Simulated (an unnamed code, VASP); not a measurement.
# Zn: VASP beside the unnamed code

```
CELL_PARAMETERS angstrom
-1.55795 1.55795 1.55795
1.55795 -1.55795 1.55795
1.55795 1.55795 -1.55795
ATOMIC_POSITIONS crystal
Zn 0.00000 0.00000 0.00000
```

Alike in both runs: task single point; functional PBE; k mesh 8 × 8 × 8; occupations gaussian, width 0.05 eV; no spin polarisation.

|  | VASP | unnamed code |
| --- | --- | --- |
| version | VASP 6.6.1 | unnamed code |
| potentials or method | VASP PAW PBE potentials, release 64 (Zn) | scalar-relativistic, plane waves, PAW |
| plane-wave cutoff (eV) | 520 | 420 |
| valence electrons in the cell | 12 | 12 |

```tsv
	VASP	unnamed code	unnamed code less VASP
gap on the k mesh at the Fermi level (eV)	none	none	-
pressure (GPa)	0.6	0.3	-0.29
```

A gap of «none» marks a metal or a gap that the smearing closes.
